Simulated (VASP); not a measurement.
# Hf in VASP: a series of runs

Hf is run at these levels: PBE; tasks: electric field gradients.

Everything below comes from runs of VASP 6.6.1. Logs are shortened: lines on timing, memory, paths and dates and some standing lists are left out, and cuts for length are marked.

## (1) The cell of the first run

It takes space group Imma (No. 74, orthorhombic). The conventional cell has a = 4.625 Å, b = 4.625 Å, c = 6.540 Å, α = 90.00°, β = 90.00°, γ = 90.00°. Hf (site symmetry mm2) has 4 Hf at 2.81 to 2.85 Å within 3.7 Å.

## (2) Electric field gradients, PBE (atom 2 (Hf) moved by [0.0, 0.0, 0.03] A)

INCAR

```
PREC     = Accurate       # precision mode
ENCUT    = 520            # plane-wave cutoff, eV
EDIFF    = 1E-8           # SCF threshold, eV
ISMEAR   = -1             # smearing method
SIGMA    = 0.03           # smearing width, eV
LREAL    = False          # projectors in reciprocal space
LASPH    = True           # aspherical terms in the spheres
NELM     = 100            # most SCF steps
ALGO     = Normal         # electronic algorithm
ISIF     = 2              # what is computed and relaxed
LWAVE    = False          # write WAVECAR
LCHARG   = False          # write CHGCAR
GGA      = PE             # functional
LEFG     = True         
NBANDS   = 17             # bands
```

KPOINTS

```
Automatic mesh
0
Gamma
  10 10 10
```

POSCAR

```
Hf
1.0
    0.0000000000      3.2700369591      3.2700369591
    3.2700369591      0.0000000000      3.2700369591
    3.2700369591      3.2700369591      0.0000000000
Hf
2
Direct
    0.0000000000      0.0000000000      0.0000000000
    0.2545871041      0.2545871041      0.2454128959
```

Potentials or basis: VASP PAW PBE potentials, release 64 (Hf_pv).

Run with:

```sh
> cat potpaw_PBE.64/Hf_pv/POTCAR > POTCAR
> mpirun -np 1 vasp_std > vasp.out
```

OUTCAR:

```text
PREC = Accurate
   ENCUT = 520
   EDIFF = 1E-8
   ISMEAR = -1
   LREAL = False
   LASPH = True
   NELM = 100
   ISIF = 2
   GGA = PE

 ion  position               nearest neighbor table
   1  0.000  0.000  0.000-   2 2.81   2 2.81   2 2.85   2 2.85
   2  0.255  0.255  0.245-   1 2.81   1 2.81   1 2.85   1 2.85

  LATTYP: Found a face centered cubic cell.
 ALAT       =     6.5400739182

  Lattice vectors:

 A1 = (   0.0000000000,   3.2700369591,   3.2700369591)
 A2 = (   3.2700369591,   0.0000000000,   3.2700369591)
 A3 = (   3.2700369591,   3.2700369591,   0.0000000000)

Analysis of symmetry for initial positions (statically):
=====================================================================
 Subroutine PRICEL returns:
 Original cell was already a primitive cell.

 Routine SETGRP: Setting up the symmetry group for a
 face centered cubic supercell.

 Subroutine GETGRP returns: Found  8 space group operations
 (whereof  4 operations were pure point group operations)
 out of a pool of 48 trial point group operations.

The static configuration has the point symmetry C_2v.
 The point group associated with its full space group is D_2h.

Analysis of symmetry for dynamics (positions and initial velocities):
=====================================================================
 Subroutine PRICEL returns:
 Original cell was already a primitive cell.

 Routine SETGRP: Setting up the symmetry group for a
 face centered cubic supercell.

 Subroutine GETGRP returns: Found  8 space group operations
 (whereof  4 operations were pure point group operations)
 out of a pool of 48 trial point group operations.

The dynamic configuration has the point symmetry C_2v.
 The point group associated with its full space group is D_2h.

 Subroutine INISYM returns: Found  8 space group operations
 (whereof  4 operations are pure point group operations),
 and found     1 'primitive' translations

----------------------------------------------------------------------------------------

                                     Primitive cell

  volume of cell :      69.9339

  direct lattice vectors                    reciprocal lattice vectors
     0.000000000  3.270036959  3.270036959    -0.152903471  0.152903471  0.152903471
     3.270036959  0.000000000  3.270036959     0.152903471 -0.152903471  0.152903471
     3.270036959  3.270036959  0.000000000     0.152903471  0.152903471 -0.152903471

  length of vectors
     4.624530617  4.624530617  4.624530617     0.264836580  0.264836580  0.264836580

  position of ions in fractional coordinates (direct lattice)
     0.000000000  0.000000000  0.000000000
     0.254587104  0.254587104  0.245412896

  ion indices of the primitive-cell ions
   primitive index   ion index
                 1           1
                 2           2

----------------------------------------------------------------------------------------

 KPOINTS: Automatic mesh

Automatic generation of k-mesh.
 Grid dimensions read from file:
 generate k-points for:   10   10   10

 Generating k-lattice:

  Cartesian coordinates                     Fractional coordinates (reciprocal lattice)
    -0.015290347  0.015290347  0.015290347     0.100000000  0.000000000  0.000000000
     0.015290347 -0.015290347  0.015290347     0.000000000  0.100000000  0.000000000
     0.015290347  0.015290347 -0.015290347     0.000000000  0.000000000  0.100000000

  Length of vectors
     0.026483658  0.026483658  0.026483658

  Shift w.r.t. Gamma in fractional coordinates (k-lattice)
     0.000000000  0.000000000  0.000000000

 Subroutine IBZKPT returns following result:
 ===========================================

 Found    171 irreducible k-points:

 Following reciprocal coordinates:
            Coordinates               Weight
  0.000000  0.000000  0.000000      1.000000
  0.100000  0.000000  0.000000      4.000000
  0.000000  0.000000  0.100000      4.000000
  0.200000  0.000000  0.000000      4.000000
  0.000000  0.000000  0.200000      4.000000
  0.300000  0.000000  0.000000      4.000000
[... 16 lines left out ...]
  0.000000  0.400000  0.100000      8.000000
  0.100000  0.000000  0.400000      8.000000
 [... further k-points ...]
   k-points           NKPTS =    171   k-points in BZ     NKDIM =    171   number of bands    NBANDS=     17
   number of dos      NEDOS =    301   number of ions     NIONS =      2
   total plane-waves  NPLWV =  46656
   dimension x,y,z NGX =    36 NGY =   36 NGZ =   36
   dimension x,y,z NGXF=    72 NGYF=   72 NGZF=   72
   ions per type =               2
   NGX,Y,Z   is equivalent  to a cutoff of  12.94, 12.94, 12.94 a.u.
   NGXF,Y,Z  is equivalent  to a cutoff of  25.88, 25.88, 25.88 a.u.
 SYSTEM =  unknown system
   PREC   = accura    normal or accurate (medium, high low for compatibility)
   ISTART =      0    job   : 0-new  1-cont  2-samecut
   ICHARG =      2    charge: 1-file 2-atom 10-const
   ISPIN  =      1    spin polarized calculation?
   LNONCOLLINEAR =      F non collinear calculations
   LSORBIT =      F    spin-orbit coupling
   LASPH  =      T    aspherical Exc in radial PAW
   ENCUT  =  520.0 eV  38.22 Ry    6.18 a.u.   8.60  8.60  8.60*2*pi/ulx,y,z
   NELM   =    100;   NELMIN=  2; NELMDL= -5     # of ELM steps
   EDIFF  = 0.1E-07   stopping-criterion for ELM
   LREAL  =      F    real-space projection
   EDIFFG = 0.1E-06   stopping-criterion for IOM
   NSW    =      0    number of steps for IOM
   IBRION =     -1    ionic relax: 0-MD 1-quasi-New 2-CG
   NFREE  =      0    steps in history (QN), initial steepest desc. (CG)
   ISIF   =      2    stress and relaxation
   ISYM   =      2    0-nonsym 1-usesym 2-fastsym
   POTIM  = 0.5000    time-step for ionic-motion
   TEBEG  =    0.0;   TEEND  =   0.0 temperature during run
   PSTRESS=    0.0 pullay stress
   NELECT =      20.0000    total number of electrons
   NUPDOWN=      -1.0000    fix difference up-down
   EMIN   =  10.00;   EMAX   =-10.00  energy-range for DOS
   EFERMI =   0.00;   METHOD = LEGACY
   ISMEAR =    -1;   SIGMA  =   0.03  broadening in eV -4-tet -1-fermi 0-gaus
   EFERMI_NEDOS =   21; number of points for ismear=-14 and -15
   IALGO  =     38    algorithm
   IMIX   =      4    mixing-type and parameters
     AMIX     =   0.40;   BMIX     =  1.00
     AMIX_MAG =   1.60;   BMIX_MAG =  1.00
  volume/ion in A,a.u.               =      34.97       235.97
  Fermi-wavevector in a.u.,A,eV,Ry     =   1.078588  2.038235 15.828360  1.163352
  Thomas-Fermi vector in A             =   2.214530
   LORBIT       =      0    0 simple, 1 ext, 2 COOP (PROOUT), +10 PAW based schemes
   GGA     = PE    functional components
   LHFCALC =     F    Hartree Fock is set to
   AEXX    =    0.0000 exact exchange contribution
   IVDW    =     0    specifies the selected vdW correction
   LEPSILON=     F    determine dielectric tensor
   LRPA    =     F    only Hartree local field effects (RPA)
 non-spin polarized calculation
  energy-cutoff  :      520.00
  volume of cell :       69.93
 maximum number of plane-waves:      1901
 NGX is ok and might be reduce to    36
   NGX = 17   NGY = 17   NGZ = 17

 number of electron      20.0000000 magnetization

 Free energy of the ion-electron system (eV)
  ---------------------------------------------------
  ext. energy  EPLUGINS =         0.00000000
  ---------------------------------------------------
  free energy    TOTEN  =       -14.48152765 eV

  energy without entropy =      -14.46815186  energy(sigma->0) =      -14.47483976

 E-fermi :   1.5422     XC(G=0):  -9.0790

 val. band max:        1.5358355704   @ k =  -0.2000   0.3000   0.1000
 cond. band min:       1.5470354028   @ k =   0.4000   0.1000   0.0000
 fundamental gap:      0.0111998324
 Fermi energy:         1.5421831188

 k-point     1 :       0.0000    0.0000    0.0000
  band No.  band energies     occupation
      1     -29.4718      2.00000
      2     -29.4471      2.00000
      3     -29.4231      2.00000
      4     -28.8953      2.00000
      5     -28.8662      2.00000
      6     -28.8343      2.00000
[... 9 lines left out ...]
     16       7.1610      0.00000
     17       7.1714      0.00000

 k-point     2 :       0.1000    0.0000    0.0000
  band No.  band energies     occupation
      1     -29.4731      2.00000
      2     -29.4508      2.00000
      3     -29.4301      2.00000
      4     -28.8880      2.00000
      5     -28.8626      2.00000
      6     -28.8338      2.00000
[... 9 lines left out ...]
     16       7.1321      0.00000
     17       7.1389      0.00000
[... 421 lines left out ...]
 k-point    24 :       0.1000    0.0000    0.4000
  band No.  band energies     occupation
      1     -29.5329      2.00000
      2     -29.5044      2.00000
      3     -29.3945      2.00000
      4     -28.9307      2.00000
      5     -28.8081      2.00000
      6     -28.7729      2.00000
[... 9 lines left out ...]
     16       6.0265      0.00000
     17       6.8945      0.00000

 [... further k-points ...]
[... 5 lines left out ...]
  --------------------------------------------------------------------------------------
  -------------------------------------------------------------------------------------
  Total       -0.0947316     -0.0947316     -0.1092587     -0.3198409      0.0000000      0.0000000
  in kB       -2.1702884     -2.1702884     -2.5031033     -7.3275122      0.0000000      0.0000000
  external PRESSURE =      -2.2812267 kB  Pullay stress =       0.0000000 kB

 VOLUME and BASIS-vectors are now :
 -----------------------------------------------------------------------------
  energy-cutoff  :      520.00
  volume of cell :       69.93
      direct lattice vectors                 reciprocal lattice vectors
     0.000000000  3.270036959  3.270036959    -0.152903471  0.152903471  0.152903471
     3.270036959  0.000000000  3.270036959     0.152903471 -0.152903471  0.152903471
     3.270036959  3.270036959  0.000000000     0.152903471  0.152903471 -0.152903471

 POSITION                                       TOTAL-FORCE (eV/Angst)
 -----------------------------------------------------------------------------------
      0.00000      0.00000      0.00000         0.000000      0.000000      0.072655
      1.63502      1.63502      1.66502         0.000000      0.000000     -0.072655
 -----------------------------------------------------------------------------------
    total drift:                                0.000000      0.000000     -0.000002

  FREE ENERGIE OF THE ION-ELECTRON SYSTEM (eV)
  ---------------------------------------------------
  free  energy   TOTEN  =       -14.4815276524 eV

  energy  without entropy=      -14.4681518576  energy(sigma->0) =      -14.47483976

 Electric field gradients (V/A^2)
---------------------------------------------------------------------
 ion       V_xx      V_yy      V_zz      V_xy      V_xz      V_yz
---------------------------------------------------------------------
   1      -0.008    -0.008     0.016    -5.455     0.000     0.000
   2      -0.008    -0.008     0.016    -5.456    -0.000    -0.000
---------------------------------------------------------------------

 Electric field gradients after diagonalization (V/A^2)
 (convention: |V_zz| > |V_xx| > |V_yy|)
----------------------------------------------------------------------
 ion       V_xx      V_yy      V_zz     asymmetry (V_yy - V_xx)/ V_zz
----------------------------------------------------------------------
   1       5.447     0.016    -5.463       0.994
   2       5.448     0.016    -5.464       0.994
----------------------------------------------------------------------

           NMR quadrupolar parameters

 Cq : quadrupolar parameter    Cq=e*Q*V_zz/h
 eta: asymmetry parameters     (V_yy - V_xx)/ V_zz
 Q  : nuclear electric quadrupole moment in mb (millibarn)
----------------------------------------------------------------------
 ion       Cq(MHz)       eta       Q (mb)
----------------------------------------------------------------------
   1      -0.013       0.994       1.000
   2      -0.013       0.994       1.000
----------------------------------------------------------------------
```

Run time: 3.5 min. Hardware: 1 thread of Intel Xeon Platinum 8259CL at 2.50GHz (Skylake/Cascade Lake), shared host; peak memory 0.32 GiB.

What came out:

| Item | Value |
| --- | --- |
| Free energy | -14.4815 eV |
| Pressure | -0.2 GPa |
| Largest force | 0.073 eV/Å |
| Band gap on the k mesh | zero (band 10 reaches 1.89 eV, above the bottom of band 11 at 1.20 eV) |

Forces in eV/Å, atoms in the order of the input:
```
Hf   0.000  0.000  0.073
Hf   0.000  0.000 -0.073
```

Stress tensor (GPa, compression positive):
```
-0.22 -0.73  0.00
-0.73 -0.22  0.00
 0.00  0.00 -0.25
```

Levels at points of the mesh, in eV from the Fermi level:
```tsv
k point	band 6	band 7	band 8	band 9	band 10	band 11	band 12	band 13	band 14	band 15
(0.00, 0.00, 0.00)	-30.38	-5.08	-0.28	-0.28	0.12	0.17	0.21	2.04	2.08	2.12
(0.50, 0.00, 0.00)	-30.33	-2.97	-0.85	-0.27	-0.23	-0.06	0.19	0.19	3.01	3.10
(0.00, 0.00, 0.50)	-30.32	-3.00	-0.81	-0.27	-0.24	-0.01	0.26	0.26	3.02	3.12
(0.50, 0.50, 0.00)	-30.25	-1.25	-1.22	-1.21	-1.16	0.34	0.37	2.03	2.24	3.49
(0.00, 0.50, 0.50)	-30.28	-1.24	-1.24	-1.18	-1.18	0.35	0.35	2.13	2.13	3.49
```

Electric field gradients, principal values (V/Å²):
```
atom  least  middle  greatest (by size)
1 Hf  0.016   5.447              -5.463
2 Hf  0.016   5.448              -5.464
```

Caveat: the cell differs from its parent crystal (atom 2 (Hf) moved by [0.0, 0.0, 0.03] A); without QUAD_EFG the Cq values of the log hold for a quadrupole moment of 1 mb, not for the nuclei; spin-orbit coupling is left out, which moves the levels of the heavy elements.

(Part 1 of 3 ends here.)
